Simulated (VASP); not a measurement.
CuO:

```
Cu O
1.0
     2.91739    0.00000    0.00000
     0.03959    2.91717    0.00000
     0.01773    0.01747    5.24446
Cu O
2 2
Cartesian
  0.0198 1.4586 0.0000
  1.4676 0.0087 2.6222
  2.9262 0.0180 3.9328
  0.0486 2.9167 1.3117
```

Base run:

| Property | Result |
| --- | --- |
| Program | VASP 6.6.1 |
| Functional | LDA |
| Potentials or basis | VASP PAW LDA potentials, release 64 (Cu, O) |
| Cutoff | 520 eV |
| k mesh | 9 × 9 × 5 |
| Occupations | fermi-dirac, width 0.05 eV |
| Spin | no spin polarisation |

Its results: band gap on the k mesh zero (bands 17 and 18 overlap by 0.92 eV); pressure -13.2 GPa; largest force 0.016 eV/Å.

**Question.** The run is repeated on the same cell with these changes: functional from LDA to r2SCAN; potentials or basis from VASP PAW LDA potentials, release 64 (Cu, O) to VASP PAW PBE potentials, release 64 (Cu, O). What comes out?

**Answer.** Band gap on the k mesh zero (bands 17 and 18 overlap by 0.91 eV); pressure -6.0 GPa; largest force 0.012 eV/Å.

Caveats: semilocal functionals often make such compounds metallic where correlation or magnetic order opens a gap, which also shifts bond lengths; the stress differs along the axes, from -18 to -11 GPa (at least some runs); the cell stands under tension (at least some runs); the PAW data sets were made with another functional, which shifts forces and pressure a little (at least some runs).

Wall time of the runs with 4 atoms in the input: LDA single point, 1.7 min on one MPI rank of Intel Xeon Platinum 8559C (Emerald Rapids); r2SCAN single point, 4.5 min on one MPI rank of Intel Xeon 6975P-C (Granite Rapids). Launch command: `mpirun -np 1 vasp_std > vasp.out`. Each time covers all that its run computed. The hosts were shared with other jobs, which can slow a run.
